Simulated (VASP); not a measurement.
# Ni2O (P6_3/mmc) in VASP: single point with PBE

Aim: the single point of Ni2O with PBE.

Program: VASP 6.6.1. These are calculated values, not measurements. Logs are shortened: lines on timing, memory, paths and dates and some standing lists are left out, and cuts for length are marked.

**1. The cell of the first run**

It takes space group P6_3/mmc (No. 194, hexagonal). The conventional cell has a = 2.641 Å, b = 2.641 Å, c = 10.127 Å, α = 90.00°, β = 90.00°, γ = 120.00°. Within 2.7 Å of Ni (site symmetry 3m) lie 3 O at 2.04 Å and 7 Ni at 2.34 to 2.64 Å. Within 2.7 Å of O (site symmetry -3m) lie 6 Ni at 2.04 Å and 6 O at 2.64 Å.

**2. Single point, PBE**

INCAR

```
PREC     = Accurate       # precision mode
ENCUT    = 520            # plane-wave cutoff, eV
EDIFF    = 1E-6           # SCF threshold, eV
ISMEAR   = 0              # smearing method
SIGMA    = 0.2            # smearing width, eV
LREAL    = False          # projectors in reciprocal space
LASPH    = True           # aspherical terms in the spheres
NELM     = 100            # most SCF steps
ALGO     = Normal         # electronic algorithm
ISIF     = 2              # what is computed and relaxed
LWAVE    = False          # write WAVECAR
LCHARG   = False          # write CHGCAR
GGA      = PE             # functional
NBANDS   = 64             # bands
```

KPOINTS

```
Automatic mesh
0
Gamma
  12 12 1
```

POSCAR

```
Ni2O
1.0
    2.6412983717      0.0000000000      0.0000000000
   -1.3206491858      2.2874314889      0.0000000000
    0.0000000000      0.0000000000     20.2549694215
Ni O
8 4
Direct
    0.3333333333      0.6666666667      0.4327894359
    0.3333333333      0.6666666667      0.9327894359
    0.3333333333      0.6666666667      0.3172105641
    0.3333333333      0.6666666667      0.8172105641
    0.6666666667      0.3333333333      0.0672105641
    0.6666666667      0.3333333333      0.5672105641
    0.6666666667      0.3333333333      0.1827894359
    0.6666666667      0.3333333333      0.6827894359
    0.0000000000      1.0000000000      0.0000000000
    0.0000000000      1.0000000000      0.5000000000
    0.0000000000      0.0000000000      0.2500000000
    0.0000000000      0.0000000000      0.7500000000
```

Potentials or basis: VASP PAW PBE potentials, release 64 (Ni, O).

Launch:

```sh
$ cat potpaw_PBE.64/Ni/POTCAR potpaw_PBE.64/O/POTCAR > POTCAR
$ mpirun -np 1 vasp_std > vasp.out
```

OUTCAR:

```text
PREC = Accurate
   ENCUT = 520
   EDIFF = 1E-6
   ISMEAR = 0
   LREAL = False
   LASPH = True
   NELM = 100
   ISIF = 2
   GGA = PE

 ion  position               nearest neighbor table
   1  0.333  0.667  0.433-  10 2.04  10 2.04  10 2.04   3 2.34
   2  0.333  0.667  0.933-   9 2.04   9 2.04   9 2.04   4 2.34
   3  0.333  0.667  0.317-  11 2.04  11 2.04  11 2.04   1 2.34
   4  0.333  0.667  0.817-  12 2.04  12 2.04  12 2.04   2 2.34
   5  0.667  0.333  0.067-   9 2.04   9 2.04   9 2.04   7 2.34
   6  0.667  0.333  0.567-  10 2.04  10 2.04  10 2.04   8 2.34
   7  0.667  0.333  0.183-  11 2.04  11 2.04  11 2.04   5 2.34
   8  0.667  0.333  0.683-  12 2.04  12 2.04  12 2.04   6 2.34
   9  0.000  0.000  0.000-   2 2.04   5 2.04   5 2.04   2 2.04   5 2.04   2 2.04
  10  0.000  0.000  0.500-   1 2.04   6 2.04   6 2.04   1 2.04   6 2.04   1 2.04
  11  0.000  0.000  0.250-   3 2.04   7 2.04   7 2.04   3 2.04   7 2.04   3 2.04
  12  0.000  0.000  0.750-   4 2.04   8 2.04   8 2.04   4 2.04   8 2.04   4 2.04

  LATTYP: Found a hexagonal cell.
 ALAT       =     2.6412983717
 C/A-ratio  =     7.6685654444

  Lattice vectors:

 A1 = (   2.6412983717,   0.0000000000,   0.0000000000)
 A2 = (  -1.3206491858,   2.2874314889,   0.0000000000)
 A3 = (   0.0000000000,   0.0000000000,  20.2549694215)

Analysis of symmetry for initial positions (statically):
=====================================================================
 Subroutine PRICEL returns following result:

  LATTYP: Found a hexagonal cell.
 ALAT       =     2.6412983717
 C/A-ratio  =     3.8342827222

  Lattice vectors:

 A1 = (   2.6412983717,   0.0000000000,   0.0000000000)
 A2 = (  -1.3206491858,   2.2874314889,   0.0000000000)
 A3 = (   0.0000000000,   0.0000000000,  10.1274847108)

   2 primitive cells build up your supercell.

 Routine SETGRP: Setting up the symmetry group for a
 hexagonal supercell.

 Subroutine GETGRP returns: Found 24 space group operations
 (whereof 12 operations were pure point group operations)
 out of a pool of 24 trial point group operations.

The static configuration has the point symmetry D_3d.
 The point group associated with its full space group is D_6h.

Analysis of symmetry for dynamics (positions and initial velocities):
=====================================================================
 Subroutine PRICEL returns following result:

  LATTYP: Found a hexagonal cell.
 ALAT       =     2.6412983717
 C/A-ratio  =     3.8342827222

  Lattice vectors:

 A1 = (   2.6412983717,   0.0000000000,   0.0000000000)
 A2 = (  -1.3206491858,   2.2874314889,   0.0000000000)
 A3 = (   0.0000000000,   0.0000000000,  10.1274847108)

   2 primitive cells build up your supercell.

 Routine SETGRP: Setting up the symmetry group for a
 hexagonal supercell.

 Subroutine GETGRP returns: Found 24 space group operations
 (whereof 12 operations were pure point group operations)
 out of a pool of 24 trial point group operations.

The dynamic configuration has the point symmetry D_3d.
 The point group associated with its full space group is D_6h.

 Subroutine INISYM returns: Found 24 space group operations
 (whereof 12 operations are pure point group operations),
 and found     2 'primitive' translations

----------------------------------------------------------------------------------------

                                     Primitive cell

  volume of cell :      61.1881

  direct lattice vectors                    reciprocal lattice vectors
     2.641298372  0.000000000  0.000000000     0.378601680  0.218585782  0.000000000
    -1.320649186  2.287431489  0.000000000     0.000000000  0.437171563  0.000000000
     0.000000000  0.000000000 10.127484711     0.000000000  0.000000000  0.098741201

  length of vectors
     2.641298372  2.641298372 10.127484711     0.437171563  0.437171563  0.098741201

  position of ions in fractional coordinates (direct lattice)
     0.333333333  0.666666667  0.865578872
     0.333333333  0.666666667  0.634421128
     0.666666667  0.333333333  0.134421128
     0.666666667  0.333333333  0.365578872
     0.000000000  0.000000000  0.000000000
     0.000000000  0.000000000  0.500000000

  ion indices of the primitive-cell ions
   primitive index   ion index
                 1           1
                 2           3
                 3           6
                 4           7
                 5          10
                 6          11

----------------------------------------------------------------------------------------

 KPOINTS: Automatic mesh

Automatic generation of k-mesh.
 Grid dimensions read from file:
 generate k-points for:   12   12    1

 Generating k-lattice:

  Cartesian coordinates                     Fractional coordinates (reciprocal lattice)
     0.031550140  0.018215482  0.000000000     0.083333333  0.000000000  0.000000000
     0.000000000  0.036430964  0.000000000     0.000000000  0.083333333  0.000000000
     0.000000000  0.000000000  0.049370600     0.000000000  0.000000000  1.000000000

  Length of vectors
     0.036430964  0.036430964  0.049370600

  Shift w.r.t. Gamma in fractional coordinates (k-lattice)
     0.000000000  0.000000000  0.000000000

 Subroutine IBZKPT returns following result:
 ===========================================

 Found     19 irreducible k-points:

 Following reciprocal coordinates:
            Coordinates               Weight
  0.000000  0.000000  0.000000      1.000000
  0.083333  0.000000  0.000000      6.000000
  0.166667  0.000000  0.000000      6.000000
  0.250000  0.000000  0.000000      6.000000
  0.333333  0.000000  0.000000      6.000000
  0.416667  0.000000  0.000000      6.000000
[... 11 lines left out ...]
  0.333333  0.250000  0.000000     12.000000
  0.333333  0.333333  0.000000      2.000000
   k-points           NKPTS =     19   k-points in BZ     NKDIM =     19   number of bands    NBANDS=     64
   number of dos      NEDOS =    301   number of ions     NIONS =     12
   total plane-waves  NPLWV =  64000
   dimension x,y,z NGX =    20 NGY =   20 NGZ =  160
   dimension x,y,z NGXF=    40 NGYF=   40 NGZF=  320
   ions per type =               8   4
   NGX,Y,Z   is equivalent  to a cutoff of  12.59, 12.59, 13.13 a.u.
   NGXF,Y,Z  is equivalent  to a cutoff of  25.18, 25.18, 26.26 a.u.
 SYSTEM =  unknown system
   PREC   = accura    normal or accurate (medium, high low for compatibility)
   ISTART =      0    job   : 0-new  1-cont  2-samecut
   ICHARG =      2    charge: 1-file 2-atom 10-const
   ISPIN  =      1    spin polarized calculation?
   LNONCOLLINEAR =      F non collinear calculations
   LSORBIT =      F    spin-orbit coupling
   LASPH  =      T    aspherical Exc in radial PAW
   ENCUT  =  520.0 eV  38.22 Ry    6.18 a.u.   4.91  4.91 37.66*2*pi/ulx,y,z
   NELM   =    100;   NELMIN=  2; NELMDL= -5     # of ELM steps
   EDIFF  = 0.1E-05   stopping-criterion for ELM
   LREAL  =      F    real-space projection
   EDIFFG = 0.1E-04   stopping-criterion for IOM
   NSW    =      0    number of steps for IOM
   IBRION =     -1    ionic relax: 0-MD 1-quasi-New 2-CG
   NFREE  =      0    steps in history (QN), initial steepest desc. (CG)
   ISIF   =      2    stress and relaxation
   ISYM   =      2    0-nonsym 1-usesym 2-fastsym
   POTIM  = 0.5000    time-step for ionic-motion
   TEBEG  =    0.0;   TEEND  =   0.0 temperature during run
   PSTRESS=    0.0 pullay stress
   NELECT =     104.0000    total number of electrons
   NUPDOWN=      -1.0000    fix difference up-down
   EMIN   =  10.00;   EMAX   =-10.00  energy-range for DOS
   EFERMI =   0.00;   METHOD = LEGACY
   ISMEAR =     0;   SIGMA  =   0.20  broadening in eV -4-tet -1-fermi 0-gaus
   EFERMI_NEDOS =   21; number of points for ismear=-14 and -15
   IALGO  =     38    algorithm
   IMIX   =      4    mixing-type and parameters
     AMIX     =   0.40;   BMIX     =  1.00
     AMIX_MAG =   1.60;   BMIX_MAG =  1.00
  volume/ion in A,a.u.               =      10.20        68.82
  Fermi-wavevector in a.u.,A,eV,Ry     =   1.550673  2.930347 32.716389  2.404587
  Thomas-Fermi vector in A             =   2.655303
   LORBIT       =      0    0 simple, 1 ext, 2 COOP (PROOUT), +10 PAW based schemes
   GGA     = PE    functional components
   LHFCALC =     F    Hartree Fock is set to
   AEXX    =    0.0000 exact exchange contribution
   IVDW    =     0    specifies the selected vdW correction
   LEPSILON=     F    determine dielectric tensor
   LRPA    =     F    only Hartree local field effects (RPA)
 non-spin polarized calculation
 Gauss-broadening in eV      SIGMA  =   0.20
  energy-cutoff  :      520.00
  volume of cell :      122.38
 maximum number of plane-waves:      3357
 NGX is ok and might be reduce to    20
   NGX =  9   NGY =  9   NGZ = 75

 number of electron     103.9999949 magnetization

 Free energy of the ion-electron system (eV)
  ---------------------------------------------------
  ext. energy  EPLUGINS =         0.00000000
  ---------------------------------------------------
  free energy    TOTEN  =       -63.73416306 eV

  energy without entropy =      -63.30779802  energy(sigma->0) =      -63.52098054

 E-fermi :   7.7609     XC(G=0): -12.6108

 val. band max:        7.7529514961   @ k =   0.3333   0.0000   0.0000
 cond. band min:       7.7609282818   @ k =   0.4167   0.1667   0.0000
 fundamental gap:      0.0079767857
 Fermi energy:         7.7608724037

 k-point     1 :       0.0000    0.0000    0.0000
  band No.  band energies     occupation
      1     -12.8844      2.00000
      2     -12.8747      2.00000
      3     -12.8747      2.00000
      4     -12.8648      2.00000
      5      -0.7930      2.00000
      6      -0.4642      2.00000
[... 56 lines left out ...]
     63      11.4805      0.00000
     64      13.3635      0.00000

 k-point     2 :       0.0833    0.0000    0.0000
  band No.  band energies     occupation
      1     -12.8018      2.00000
      2     -12.7926      2.00000
      3     -12.7926      2.00000
      4     -12.7833      2.00000
      5      -0.6364      2.00000
      6      -0.3238      2.00000
[... 56 lines left out ...]
     63      11.7466      0.00000
     64      13.4274      0.00000

 k-point     3 :       0.1667    0.0000    0.0000
  band No.  band energies     occupation
      1     -12.5679      2.00000
      2     -12.5602      2.00000
      3     -12.5602      2.00000
      4     -12.5526      2.00000
      5      -0.2014      2.00000
      6       0.0603      2.00000
[... 1061 lines left out ...]
     63      13.8718      0.00000
     64      14.2074      0.00000

 k-point    19 :       0.3333    0.3333    0.0000
  band No.  band energies     occupation
      1     -11.2458      2.00000
      2     -11.2453      2.00000
      3     -11.2453      2.00000
      4     -11.2446      2.00000
      5       0.9846      2.00000
      6       0.9846      2.00000
[... 56 lines left out ...]
     63      13.9148      0.00000
     64      13.9148      0.00000

------------------------ aborting loop because EDIFF is reached ----------------------------------------

  FORCE on cell =-STRESS in cart. coord.  units (eV):
  Direction    XX          YY          ZZ          XY          YZ          ZX
  --------------------------------------------------------------------------------------
  -------------------------------------------------------------------------------------
  Total        0.3722998      0.3722998     -0.0022067      0.0000000      0.0000000      0.0000000
  in kB        4.8742320      4.8742320     -0.0288908      0.0000000      0.0000000      0.0000000
  external PRESSURE =       3.2398578 kB  Pullay stress =       0.0000000 kB

 VOLUME and BASIS-vectors are now :
 -----------------------------------------------------------------------------
  energy-cutoff  :      520.00
  volume of cell :      122.38
      direct lattice vectors                 reciprocal lattice vectors
     2.641298372  0.000000000  0.000000000     0.378601680  0.218585782  0.000000000
    -1.320649186  2.287431489  0.000000000     0.000000000  0.437171563  0.000000000
     0.000000000  0.000000000 20.254969422     0.000000000  0.000000000  0.049370600

 POSITION                                       TOTAL-FORCE (eV/Angst)
 -----------------------------------------------------------------------------------
     -0.00000      1.52495      8.76614        -0.000000      0.000000     -0.037526
     -0.00000      1.52495     18.89362        -0.000000     -0.000000     -0.037526
     -0.00000      1.52495      6.42509        -0.000000     -0.000000      0.037526
     -0.00000      1.52495     16.55257        -0.000000      0.000000      0.037526
      1.32065      0.76248      1.36135         0.000000      0.000000      0.037526
      1.32065      0.76248     11.48883         0.000000     -0.000000      0.037526
      1.32065      0.76248      3.70239         0.000000      0.000000     -0.037526
      1.32065      0.76248     13.82988         0.000000     -0.000000     -0.037526
      0.00000      0.00000      0.00000         0.000000      0.000000     -0.000000
      0.00000      0.00000     10.12748         0.000000      0.000000     -0.000000
      0.00000      0.00000      5.06374         0.000000      0.000000     -0.000000
      0.00000      0.00000     15.19123         0.000000      0.000000     -0.000000
 -----------------------------------------------------------------------------------
    total drift:                                0.000000     -0.000000     -0.000000

  FREE ENERGIE OF THE ION-ELECTRON SYSTEM (eV)
  ---------------------------------------------------
  free  energy   TOTEN  =       -63.7341630560 eV

  energy  without entropy=      -63.3077980218  energy(sigma->0) =      -63.52098054
```

Wall time 2 min (1 thread of Intel Xeon 6975P-C (Granite Rapids), shared host); peak memory 0.29 GiB.

Results:

```
Free energy            : -63.7342 eV
Pressure               : 0.3 GPa
Largest force          : 0.038 eV/Å
Band gap on the k mesh : zero (band 52 reaches 7.87 eV, above the bottom of band 53 at 7.51 eV)
```

Forces in eV/Å, atoms in the order of the input:
```
Ni   0.000  0.000 -0.038
Ni   0.000  0.000 -0.038
Ni   0.000  0.000  0.038
Ni   0.000  0.000  0.038
Ni   0.000  0.000  0.038
Ni   0.000  0.000  0.038
Ni   0.000  0.000 -0.038
Ni   0.000  0.000 -0.038
O    0.000  0.000  0.000
O    0.000  0.000  0.000
O    0.000  0.000  0.000
O    0.000  0.000  0.000
```

Stress tensor (GPa, compression positive):
```
0.49 0.00 0.00
0.00 0.49 0.00
0.00 0.00 0.00
```

Caveat: the run has no spin polarisation. With open d or f shells a metallic result of PBE can be an artefact of self-interaction; +U or a hybrid may open a gap.
